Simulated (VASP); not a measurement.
# Ba7Ti8AlO24 (a cell with a defect) in VASP: electric field gradients with PBE

Aim: the electric field gradients of Ba7Ti8AlO24 (a cell with a defect) with PBE.

All numbers are computed with VASP 6.6.1; they aren't measurements. Logs are shortened: lines on timing, memory, paths and dates and some standing lists are left out, and cuts for length are marked.

## 1. The cell of the first run

The cell holds a defect, 40 atoms: a = 8.012 Å, b = 8.012 Å, c = 8.012 Å, α = 90.00°, β = 90.00°, γ = 90.00°.

## 2. Electric field gradients, PBE

INCAR

```
SYSTEM = Ba7Ti8AlO24
ALGO = Normal
EDIFF = 1E-8
ENCUT = 520
GGA = PE
GGA_COMPAT = .False.
ISIF = 2
ISMEAR = -1
LASPH = .True.
LCHARG = .False.
LEFG = .True.
LREAL = .False.
LWAVE = .False.
NBANDS = 182
NELECT = 312.0
NELM = 120
PREC = Accurate
SIGMA = 0.01
```

KPOINTS

```
k-points
0
Gamma
  3 3 3
  0 0 0
```

POSCAR

```
Ba7Ti8AlO24
1.0
    8.0120000000      0.0000000000      0.0000000000
    0.0000000000      8.0120000000      0.0000000000
    0.0000000000      0.0000000000      8.0120000000
Al Ba Ti O
1 7 8 24
Direct
    0.2500000000      0.2500000000      0.2500000000
    0.2500000000      0.2500000000      0.7500000000
    0.2500000000      0.7500000000      0.2500000000
    0.2500000000      0.7500000000      0.7500000000
    0.7500000000      0.2500000000      0.2500000000
    0.7500000000      0.2500000000      0.7500000000
    0.7500000000      0.7500000000      0.2500000000
    0.7500000000      0.7500000000      0.7500000000
    0.0000000000      0.0000000000      0.0000000000
    0.0000000000      0.0000000000      0.5000000000
    0.0000000000      0.5000000000      0.0000000000
    0.0000000000      0.5000000000      0.5000000000
    0.5000000000      0.0000000000      0.0000000000
    0.5000000000      0.0000000000      0.5000000000
    0.5000000000      0.5000000000      0.0000000000
    0.5000000000      0.5000000000      0.5000000000
    0.2500000000      0.0000000000      0.0000000000
    0.2500000000      0.0000000000      0.5000000000
    0.2500000000      0.5000000000      0.0000000000
    0.2500000000      0.5000000000      0.5000000000
    0.7500000000      0.0000000000      0.0000000000
    0.7500000000      0.0000000000      0.5000000000
    0.7500000000      0.5000000000      0.0000000000
    0.7500000000      0.5000000000      0.5000000000
    0.0000000000      0.2500000000      0.0000000000
    0.0000000000      0.2500000000      0.5000000000
    0.0000000000      0.7500000000      0.0000000000
    0.0000000000      0.7500000000      0.5000000000
    0.5000000000      0.2500000000      0.0000000000
    0.5000000000      0.2500000000      0.5000000000
    0.5000000000      0.7500000000      0.0000000000
    0.5000000000      0.7500000000      0.5000000000
    0.0000000000      0.0000000000      0.2500000000
    0.0000000000      0.0000000000      0.7500000000
    0.0000000000      0.5000000000      0.2500000000
    0.0000000000      0.5000000000      0.7500000000
    0.5000000000      0.0000000000      0.2500000000
    0.5000000000      0.0000000000      0.7500000000
    0.5000000000      0.5000000000      0.2500000000
    0.5000000000      0.5000000000      0.7500000000
```

Potentials or basis: VASP PAW PBE potentials, release 64 (Al, Ba_sv, Ti_sv, O).

Run with:

```
cat potpaw_PBE.64/Al/POTCAR potpaw_PBE.64/Ba_sv/POTCAR potpaw_PBE.64/Ti_sv/POTCAR potpaw_PBE.64/O/POTCAR > POTCAR
mpirun -np 1 vasp_std > vasp.out
```

OUTCAR:

```text
SYSTEM = Ba7Ti8AlO24
   EDIFF = 1E-8
   ENCUT = 520
   GGA = PE
   ISIF = 2
   ISMEAR = -1
   LASPH = .True.
   LREAL = .False.
   NELECT = 312.0
   NELM = 120
   PREC = Accurate

 ion  position               nearest neighbor table
   1  0.250  0.250  0.250-   2 4.01   3 4.01   5 4.01   2 4.01   3 4.01   5 4.01
   2  0.250  0.250  0.750-  17 2.83  18 2.83  19 2.83  20 2.83  25 2.83  26 2.83  29 2.83  30 2.83
                            34 2.83  36 2.83  38 2.83  40 2.83  13 3.47  14 3.47  15 3.47  16 3.47
   3  0.250  0.750  0.250-  17 2.83  18 2.83  19 2.83  20 2.83  27 2.83  28 2.83  31 2.83  32 2.83
                            33 2.83  35 2.83  37 2.83  39 2.83  13 3.47  14 3.47  15 3.47  16 3.47
   4  0.250  0.750  0.750-  17 2.83  18 2.83  19 2.83  20 2.83  27 2.83  28 2.83  31 2.83  32 2.83
                            34 2.83  36 2.83  38 2.83  40 2.83  13 3.47  14 3.47  15 3.47  16 3.47
   5  0.750  0.250  0.250-  21 2.83  22 2.83  23 2.83  24 2.83  25 2.83  26 2.83  29 2.83  30 2.83
                            33 2.83  35 2.83  37 2.83  39 2.83  13 3.47  14 3.47  15 3.47  16 3.47
   6  0.750  0.250  0.750-  21 2.83  22 2.83  23 2.83  24 2.83  25 2.83  26 2.83  29 2.83  30 2.83
                            34 2.83  36 2.83  38 2.83  40 2.83  13 3.47  14 3.47  15 3.47  16 3.47
   7  0.750  0.750  0.250-  21 2.83  22 2.83  23 2.83  24 2.83  27 2.83  28 2.83  31 2.83  32 2.83
                            33 2.83  35 2.83  37 2.83  39 2.83  13 3.47  14 3.47  15 3.47  16 3.47
   8  0.750  0.750  0.750-  21 2.83  22 2.83  23 2.83  24 2.83  27 2.83  28 2.83  31 2.83  32 2.83
                            34 2.83  36 2.83  38 2.83  40 2.83  13 3.47  14 3.47  15 3.47  16 3.47
   9  0.000  0.000  0.000-  17 2.00  21 2.00  25 2.00  27 2.00  33 2.00  34 2.00   8 3.47   2 3.47
                             3 3.47   4 3.47   5 3.47   6 3.47   7 3.47
[... 24 lines left out ...]
  27  0.000  0.750  0.000-   9 2.00  11 2.00   7 2.83   8 2.83   3 2.83   4 2.83
  28  0.000  0.750  0.500-  10 2.00  12 2.00   7 2.83   8 2.83   3 2.83   4 2.83
  29  0.500  0.250  0.000-  13 2.00  15 2.00   6 2.83   2 2.83   5 2.83
  30  0.500  0.250  0.500-  14 2.00  16 2.00   6 2.83   2 2.83   5 2.83
  31  0.500  0.750  0.000-  13 2.00  15 2.00   7 2.83   8 2.83   3 2.83   4 2.83
  32  0.500  0.750  0.500-  14 2.00  16 2.00   7 2.83   8 2.83   3 2.83   4 2.83
  33  0.000  0.000  0.250-   9 2.00  10 2.00   7 2.83   3 2.83   5 2.83
  34  0.000  0.000  0.750-   9 2.00  10 2.00   6 2.83   8 2.83   2 2.83   4 2.83
  35  0.000  0.500  0.250-  11 2.00  12 2.00   7 2.83   3 2.83   5 2.83
  36  0.000  0.500  0.750-  11 2.00  12 2.00   6 2.83   8 2.83   2 2.83   4 2.83
  37  0.500  0.000  0.250-  13 2.00  14 2.00   7 2.83   3 2.83   5 2.83
  38  0.500  0.000  0.750-  13 2.00  14 2.00   6 2.83   8 2.83   2 2.83   4 2.83
  39  0.500  0.500  0.250-  15 2.00  16 2.00   7 2.83   3 2.83   5 2.83
  40  0.500  0.500  0.750-  15 2.00  16 2.00   6 2.83   8 2.83   2 2.83   4 2.83

  LATTYP: Found a simple cubic cell.
 ALAT       =     8.0120000000

  Lattice vectors:

 A1 = (   8.0120000000,   0.0000000000,   0.0000000000)
 A2 = (   0.0000000000,   8.0120000000,   0.0000000000)
 A3 = (   0.0000000000,   0.0000000000,   8.0120000000)

Analysis of symmetry for initial positions (statically):
=====================================================================
 Subroutine PRICEL returns:
 Original cell was already a primitive cell.

 Routine SETGRP: Setting up the symmetry group for a
 simple cubic supercell.

 Subroutine GETGRP returns: Found 48 space group operations
 (whereof  6 operations were pure point group operations)
 out of a pool of 48 trial point group operations.

The static configuration has the point symmetry C_3v.
 The point group associated with its full space group is O_h .

Analysis of symmetry for dynamics (positions and initial velocities):
=====================================================================
 Subroutine PRICEL returns:
 Original cell was already a primitive cell.

 Routine SETGRP: Setting up the symmetry group for a
 simple cubic supercell.

 Subroutine GETGRP returns: Found 48 space group operations
 (whereof  6 operations were pure point group operations)
 out of a pool of 48 trial point group operations.

The dynamic configuration has the point symmetry C_3v.
 The point group associated with its full space group is O_h .

 Subroutine INISYM returns: Found 48 space group operations
 (whereof  6 operations are pure point group operations),
 and found     1 'primitive' translations

----------------------------------------------------------------------------------------

                                     Primitive cell

  volume of cell :     514.3075
[... 155 lines left out ...]
   NELECT =     312.0000    total number of electrons
   NUPDOWN=      -1.0000    fix difference up-down
   EMIN   =  10.00;   EMAX   =-10.00  energy-range for DOS
   EFERMI =   0.00;   METHOD = LEGACY
   ISMEAR =    -1;   SIGMA  =   0.01  broadening in eV -4-tet -1-fermi 0-gaus
   EFERMI_NEDOS =   21; number of points for ismear=-14 and -15
   IALGO  =     38    algorithm
   IMIX   =      4    mixing-type and parameters
     AMIX     =   0.40;   BMIX     =  1.00
     AMIX_MAG =   1.60;   BMIX_MAG =  1.00
  volume/ion in A,a.u.               =      12.86        86.77
  Fermi-wavevector in a.u.,A,eV,Ry     =   1.385858  2.618892 26.131385  1.920603
  Thomas-Fermi vector in A             =   2.510229
   LORBIT       =      0    0 simple, 1 ext, 2 COOP (PROOUT), +10 PAW based schemes
   GGA     = PE    functional components
   LHFCALC =     F    Hartree Fock is set to
   AEXX    =    0.0000 exact exchange contribution
   IVDW    =     0    specifies the selected vdW correction
   LEPSILON=     F    determine dielectric tensor
   LRPA    =     F    only Hartree local field effects (RPA)
 non-spin polarized calculation
  energy-cutoff  :      520.00
  volume of cell :      514.31
 maximum number of plane-waves:     13883
 NGX is ok and might be reduce to    60
   NGX = 29   NGY = 29   NGZ = 29

 number of electron     311.9999810 magnetization

 Free energy of the ion-electron system (eV)
  ---------------------------------------------------
  ext. energy  EPLUGINS =         0.00000000
  ---------------------------------------------------
  free energy    TOTEN  =      -320.04817876 eV

  energy without entropy =     -320.04817876  energy(sigma->0) =     -320.04817876

 E-fermi :   3.9744     XC(G=0): -11.1164

 val. band max:        3.7745013263   @ k =   0.0000   0.0000   0.0000
 cond. band min:       4.1812696721   @ k =   0.3333   0.3333   0.3333
 fundamental gap:      0.4067683458
 Fermi energy:         3.9743813003

 k-point     1 :       0.0000    0.0000    0.0000
  band No.  band energies     occupation
      1     -52.8941      2.00000
      2     -52.8931      2.00000
      3     -52.8931      2.00000
      4     -52.8931      2.00000
      5     -52.8921      2.00000
      6     -52.8921      2.00000
[... 673 lines left out ...]
    167       6.9732      0.00000
    168       6.9893      0.00000
 [bands above 168 left out]

------------------------ aborting loop because EDIFF is reached ----------------------------------------

  FORCE on cell =-STRESS in cart. coord.  units (eV):
  Direction    XX          YY          ZZ          XY          YZ          ZX
  --------------------------------------------------------------------------------------
  -------------------------------------------------------------------------------------
  Total       -7.7104023     -7.7104023     -7.7104023     -0.0000000      0.0000000      0.0000000
  in kB      -24.0195463    -24.0195463    -24.0195463     -0.0000000      0.0000000      0.0000000
  external PRESSURE =     -24.0195463 kB  Pullay stress =       0.0000000 kB

 VOLUME and BASIS-vectors are now :
 -----------------------------------------------------------------------------
  energy-cutoff  :      520.00
  volume of cell :      514.31
      direct lattice vectors                 reciprocal lattice vectors
     8.012000000  0.000000000  0.000000000     0.124812781  0.000000000  0.000000000
     0.000000000  8.012000000  0.000000000     0.000000000  0.124812781  0.000000000
     0.000000000  0.000000000  8.012000000     0.000000000  0.000000000  0.124812781

 POSITION                                       TOTAL-FORCE (eV/Angst)
 -----------------------------------------------------------------------------------
      2.00300      2.00300      2.00300        -0.000000     -0.000000     -0.000000
      2.00300      2.00300      6.00900        -0.000000     -0.000000      0.000000
      2.00300      6.00900      2.00300        -0.000000     -0.000000     -0.000000
      2.00300      6.00900      6.00900        -0.000000     -0.000000     -0.000000
      6.00900      2.00300      2.00300        -0.000000     -0.000000     -0.000000
      6.00900      2.00300      6.00900        -0.000000     -0.000000      0.000000
[... 32 lines left out ...]
      4.00600      4.00600      2.00300        -0.473398     -0.473398      0.000000
      4.00600      4.00600      6.00900        -0.032532     -0.032532     -0.000000
 -----------------------------------------------------------------------------------
    total drift:                                0.000000     -0.000000      0.000000

  FREE ENERGIE OF THE ION-ELECTRON SYSTEM (eV)
  ---------------------------------------------------
  free  energy   TOTEN  =      -320.0481787634 eV

  energy  without entropy=     -320.0481787631  energy(sigma->0) =     -320.04817876

 Electric field gradients (V/A^2)
---------------------------------------------------------------------
 ion       V_xx      V_yy      V_zz      V_xy      V_xz      V_yz
---------------------------------------------------------------------
   1       0.000     0.000     0.000    -0.000     0.000    -0.000
   2       5.168     5.168   -10.336    -0.000     0.000     0.000
   3       5.168   -10.336     5.168    -0.000     0.000     0.000
   4     -20.479    10.239    10.239    -0.000     0.000     0.000
   5     -10.336     5.168     5.168     0.000     0.000    -0.000
   6      10.239   -20.479    10.239     0.000     0.000    -0.000
[... 32 lines left out ...]
  39      -4.904    -4.904     9.807    26.193     0.000     0.000
  40     -12.161   -12.161    24.323     3.087     0.000     0.000
---------------------------------------------------------------------

 Electric field gradients after diagonalization (V/A^2)
 (convention: |V_zz| > |V_xx| > |V_yy|)
----------------------------------------------------------------------
 ion       V_xx      V_yy      V_zz     asymmetry (V_yy - V_xx)/ V_zz
----------------------------------------------------------------------
   1       0.000     0.000     0.000      -0.222
   2       5.168     5.168   -10.336       0.000
   3       5.168     5.168   -10.336       0.000
   4      10.239    10.239   -20.479       0.000
   5       5.168     5.168   -10.336       0.000
   6      10.239    10.239   -20.479       0.000
[... 32 lines left out ...]
  39      21.289     9.807   -31.096       0.369
  40     -15.248    -9.075    24.323       0.254
----------------------------------------------------------------------

           NMR quadrupolar parameters

 Cq : quadrupolar parameter    Cq=e*Q*V_zz/h
 eta: asymmetry parameters     (V_yy - V_xx)/ V_zz
 Q  : nuclear electric quadrupole moment in mb (millibarn)
----------------------------------------------------------------------
 ion       Cq(MHz)       eta       Q (mb)
----------------------------------------------------------------------
   1       0.000      -0.222       1.000
   2      -0.025       0.000       1.000
   3      -0.025       0.000       1.000
   4      -0.050       0.000       1.000
   5      -0.025       0.000       1.000
   6      -0.050       0.000       1.000
[... 32 lines left out ...]
  39      -0.075       0.369       1.000
  40       0.059       0.254       1.000
----------------------------------------------------------------------
```

Run time: 36 min. Hardware: 1 thread of Intel Xeon 8259CL, shared host; peak memory 0.67 GiB.

What came out:

```yaml
Free_energy: -320.0482 eV
Largest_force: 0.669 eV/Å
Largest_electric_field_gradient_by_atom: Al +0.0; Ba -10.3, -20.5, +0.0 (each value once); Ti +2.2; O -31.1, +24.3 (each value once) V/Å²
```

Forces in eV/Å, atoms in the order of the input:
```
Al   0.000  0.000  0.000
Ba   0.000  0.000  0.000
Ba   0.000  0.000  0.000
Ba   0.000  0.000  0.000
Ba   0.000  0.000  0.000
Ba   0.000  0.000  0.000
Ba   0.000  0.000  0.000
Ba   0.000  0.000  0.000
Ti  -0.035 -0.035 -0.035
Ti  -0.035 -0.035  0.035
Ti  -0.035  0.035 -0.035
Ti  -0.035  0.035  0.035
Ti   0.035 -0.035 -0.035
Ti   0.035 -0.035  0.035
Ti   0.035  0.035 -0.035
Ti   0.035  0.035  0.035
O    0.000  0.473  0.473
O    0.000  0.473 -0.473
O    0.000 -0.473  0.473
O    0.000 -0.473 -0.473
O    0.000  0.033  0.033
O    0.000  0.033 -0.033
O    0.000 -0.033  0.033
O    0.000 -0.033 -0.033
O    0.473  0.000  0.473
O    0.473  0.000 -0.473
O    0.033  0.000  0.033
O    0.033  0.000 -0.033
O   -0.473  0.000  0.473
O   -0.473  0.000 -0.473
O   -0.033  0.000  0.033
O   -0.033  0.000 -0.033
O    0.473  0.473  0.000
O    0.033  0.033  0.000
O    0.473 -0.473  0.000
O    0.033 -0.033  0.000
O   -0.473  0.473  0.000
O   -0.033  0.033  0.000
O   -0.473 -0.473  0.000
O   -0.033 -0.033  0.000
```

Electric field gradients, principal values (V/Å²):
```csv
atom,least,middle,greatest (by size)
1 Al,0.000,0.000,0.000
2 Ba,5.168,5.168,-10.336
3 Ba,5.168,5.168,-10.336
4 Ba,10.239,10.239,-20.479
5 Ba,5.168,5.168,-10.336
6 Ba,10.239,10.239,-20.479
7 Ba,10.239,10.239,-20.479
8 Ba,0.000,0.000,0.000
9 Ti,-1.106,-1.106,2.212
10 Ti,-1.106,-1.106,2.212
11 Ti,-1.106,-1.106,2.212
12 Ti,-1.106,-1.106,2.212
13 Ti,-1.106,-1.106,2.212
14 Ti,-1.106,-1.106,2.212
15 Ti,-1.106,-1.106,2.212
16 Ti,-1.106,-1.106,2.212
17 O,9.807,21.289,-31.096
18 O,9.807,21.289,-31.096
19 O,9.807,21.289,-31.096
20 O,9.807,21.289,-31.096
21 O,-9.075,-15.248,24.323
22 O,-9.075,-15.248,24.323
23 O,-9.075,-15.248,24.323
24 O,-9.075,-15.248,24.323
25 O,9.807,21.289,-31.096
26 O,9.807,21.289,-31.096
27 O,-9.075,-15.248,24.323
28 O,-9.075,-15.248,24.323
29 O,9.807,21.289,-31.096
30 O,9.807,21.289,-31.096
31 O,-9.075,-15.248,24.323
32 O,-9.075,-15.248,24.323
33 O,9.807,21.289,-31.096
34 O,-9.075,-15.248,24.323
35 O,9.807,21.289,-31.096
36 O,-9.075,-15.248,24.323
37 O,9.807,21.289,-31.096
38 O,-9.075,-15.248,24.323
39 O,9.807,21.289,-31.096
40 O,-9.075,-15.248,24.323
```

Caveat: the cell carries a net charge on a neutralising background, which shifts energy and pressure; the cell is charged against a uniform background, so pressure and absolute levels hang on convention; without QUAD_EFG the Cq values of the log hold for a quadrupole moment of 1 mb, not for the nuclei; spin-orbit coupling is left out, which moves the levels of the heavy elements.
